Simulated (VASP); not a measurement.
Set up this calculation in VASP 6.6.1, as the native input.

```yaml
Task: single point
Functional: r2SCAN
Potentials_or_basis: VASP PAW PBE potentials, release 64 (Ga_d, O)
Cutoff: 520 eV
k_mesh: 6 × 6 × 6
Occupations: gaussian, width 0.05 eV
Spin: no spin polarisation
Dipole_correction: no
Further_INCAR_settings: ALGO = Normal; EDIFF = 1e-07; NBANDS = 55
```

The system is Ga2O3.

```
Ga O
1.0
     2.49230    1.43893    4.48067
    -2.49230    1.43893    4.48067
     0.00000   -2.87786    4.48067
Ga O
4 6
Direct
  0.36656 0.36656 0.36656
  0.15576 0.15576 0.15576
  0.63344 0.63344 0.63344
  0.84424 0.84424 0.84424
  0.55669 0.94943 0.24378
  0.24378 0.55669 0.94943
  0.94943 0.24378 0.55669
  0.44331 0.05057 0.75622
  0.75622 0.44331 0.05057
  0.05057 0.75622 0.44331
```

This cell differs from its parent crystal: atoms displaced along a vibrational mode.

One way to write it, as run:

POSCAR

```
Ga2O3
1.0
    2.4923023535      1.4389314347      4.4806666158
   -2.4923023535      1.4389314347      4.4806666158
    0.0000000000     -2.8778628693      4.4806666158
Ga O
4 6
Direct
    0.3665614021      0.3665614021      0.3665614021
    0.1557567055      0.1557567055      0.1557567055
    0.6334385979      0.6334385979      0.6334385979
    0.8442432945      0.8442432945      0.8442432945
    0.5566855677      0.9494330773      0.2437752510
    0.2437752510      0.5566855677      0.9494330773
    0.9494330773      0.2437752510      0.5566855677
    0.4433144323      0.0505669227      0.7562247490
    0.7562247490      0.4433144323      0.0505669227
    0.0505669227      0.7562247490      0.4433144323
```

INCAR.step1

```
PREC     = Accurate       # precision mode
ENCUT    = 520            # plane-wave cutoff, eV
ISMEAR   = 0              # smearing method
SIGMA    = 0.05           # smearing width, eV
LREAL    = F              # projectors in reciprocal space
LASPH    = T              # aspherical terms in the spheres
NELM     = 80             # most SCF steps
NBANDS   = 55             # bands
GGA      = PE             # functional
ALGO     = Normal         # electronic algorithm
EDIFF    = 1E-4           # SCF threshold, eV
LWAVE    = T              # write WAVECAR
LCHARG   = F              # write CHGCAR
```

INCAR.step2

```
PREC     = Accurate       # precision mode
ENCUT    = 520            # plane-wave cutoff, eV
EDIFF    = 1E-7           # SCF threshold, eV
ISMEAR   = 0              # smearing method
SIGMA    = 0.05           # smearing width, eV
LREAL    = F              # projectors in reciprocal space
LASPH    = T              # aspherical terms in the spheres
NELM     = 80             # most SCF steps
ALGO     = Normal         # electronic algorithm
ISIF     = 2              # what is computed and relaxed
LWAVE    = F              # write WAVECAR
LCHARG   = F              # write CHGCAR
METAGGA  = R2SCAN         # meta-GGA
LMIXTAU  = T            
NBANDS   = 55             # bands
ISTART   = 1
```

KPOINTS

```
regular mesh
0
Gamma
  6 6 6
```

Potentials or basis: VASP PAW PBE potentials, release 64 (Ga_d, O).

The run is started by

```bash
$ cat potpaw_PBE.64/Ga_d/POTCAR potpaw_PBE.64/O/POTCAR > POTCAR
$ cp INCAR.step1 INCAR
$ mpirun -np 1 vasp_std > vasp.out
$ cp INCAR.step2 INCAR
$ mpirun -np 1 vasp_std > vasp.out
```

It gave:

```
Pressure               : 3.7 GPa
Largest force          : 1.176 eV/Å
Band gap on the k mesh : 3.50 eV (least direct gap 3.75 eV)
```

Caveat: the cell differs from its parent crystal (atoms displaced along a vibrational mode); the cell stands under pressure; the PAW data sets were made with another functional, which shifts forces and pressure a little.

Run time: 19 min on 1 thread of Intel(R) Xeon(R) 6975P-C (Granite Rapids), with other jobs on the host, peak memory 0.35 GiB.
